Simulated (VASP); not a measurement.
Set up this calculation in VASP 6.6.1, as the native input.

```
Task                   : single point
Functional             : PBE
Potentials or basis    : VASP PAW PBE potentials, release 64 (Lu, Yb)
Cutoff                 : 560 eV
k mesh                 : 5 × 5 × 5
Occupations            : fermi-dirac, width 0.0816 eV
Spin                   : no spin polarisation
Dipole correction      : no
Second try             : not_converged
Further INCAR settings : ALGO = All; EDIFF = 1e-06; NBANDS = 106
```

The structure of Yb7Lu lies in POSCAR:

```
Yb7Lu
1.0
    0.0000000000      5.2231707614      5.2231707614
    5.2231707614      0.0000000000      5.2231707614
    5.2231707614      5.2231707614      0.0000000000
Lu Yb
1 7
Direct
    0.0000000000      0.0000000000      0.0000000000
    0.0000000000      0.0000000000      0.5000000000
    0.0000000000      0.5000000000      0.0000000000
    0.0000000000      0.5000000000      0.5000000000
    0.5000000000      0.0000000000      0.0000000000
    0.5000000000      0.0000000000      0.5000000000
    0.5000000000      0.5000000000      0.0000000000
    0.5000000000      0.5000000000      0.5000000000
```

The cell was generated, and may not be a known phase.

One way to write it, as run:

INCAR

```
  ALGO = All
  EDIFF = 1E-6
  ENCUT = 560
  GGA = PE
  GGA_COMPAT = F
  ISEARCH = 1
  ISIF = 2
  ISMEAR = -1
  KPAR = 4
  LASPH = T
  LCHARG = F
  LMAXMIX = 6
  LREAL = F
  LWAVE = F
  NBANDS = 106
  NELM = 300
  PREC = Accurate
  SIGMA = 0.0816
```

KPOINTS

```
k-points
0
Gamma
  5 5 5
```

Potentials or basis: VASP PAW PBE potentials, release 64 (Lu, Yb).

Run with:

```sh
$ cat potpaw_PBE.64/Lu/POTCAR potpaw_PBE.64/Yb/POTCAR > POTCAR
$ mpirun -np 4 vasp_std > vasp.out
```

It gave:

* Pressure: -1.0 GPa
* Band gap on the k mesh: zero (an odd number of electrons rules out a gap without spin polarisation)

Caveat: spin-orbit coupling is left out, which moves the levels of the heavy elements.

Wall time 14 min on 4 MPI ranks on AMD EPYC 9R45 96-Core Processor (Zen 5) (shared host), peak memory 0.94 GiB a rank.
